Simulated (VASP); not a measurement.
Input of a VASP 6.6.1 run:

INCAR

```
  PREC = Accurate
  ENCUT = 600
  EDIFF = 1E-7
  ISMEAR = -1
  SIGMA = 0.08
  LREAL = F
  LASPH = T
  NELM = 120
  ALGO = Normal
  ISIF = 3
  LWAVE = F
  LCHARG = F
  IBRION = 2
  NSW = 100
  EDIFFG = -0.002
  GGA_COMPAT = F
  NELMIN = 4
```

Contents of KPOINTS:

```
Automatic mesh
0
Gamma
  12 12 12
```

POSCAR

```
AlCo
1.0
    2.8194032100      0.0000000000      0.0000000000
    0.0000000000      2.8194032100      0.0000000000
    0.0000000000      0.0000000000      2.8194032100
Al Co
1 1
Direct
    0.0000000000      0.0000000000      0.0000000000
    0.5000000000      0.5000000000      0.5000000000
```

Potentials or basis: VASP PAW LDA potentials, release 64 (Al, Co).

The run is started by

```sh
$ cat potpaw_LDA.64/Al/POTCAR potpaw_LDA.64/Co/POTCAR > POTCAR
$ mpirun -np 1 vasp_std > vasp.out
```

Estimate the relaxed volume.

10.93 Å³/atom.

Predict the relaxed cell.

a = 2.796 Å, b = 2.796 Å, c = 2.796 Å, α = 90.00°, β = 90.00°, γ = 90.00°.

Step by step:
```
step  energy change (eV)  largest force (eV/Å)  pressure (GPa)  volume (Å³)
   1              0.0000                0.0000           -5.01        22.41
   2              0.0004                0.0000            5.59        21.29
   3             -0.0090                0.0000           -0.02        21.85
```

Caveat: the run has no spin polarisation. Spin polarisation is off, so any magnetic state and its effect on volume and gap are missing.

The LDA cell relaxation behind this (2 atoms in its input) took 36 s (wall time) on one MPI rank of Intel Xeon 8481C. The host was shared with other jobs.
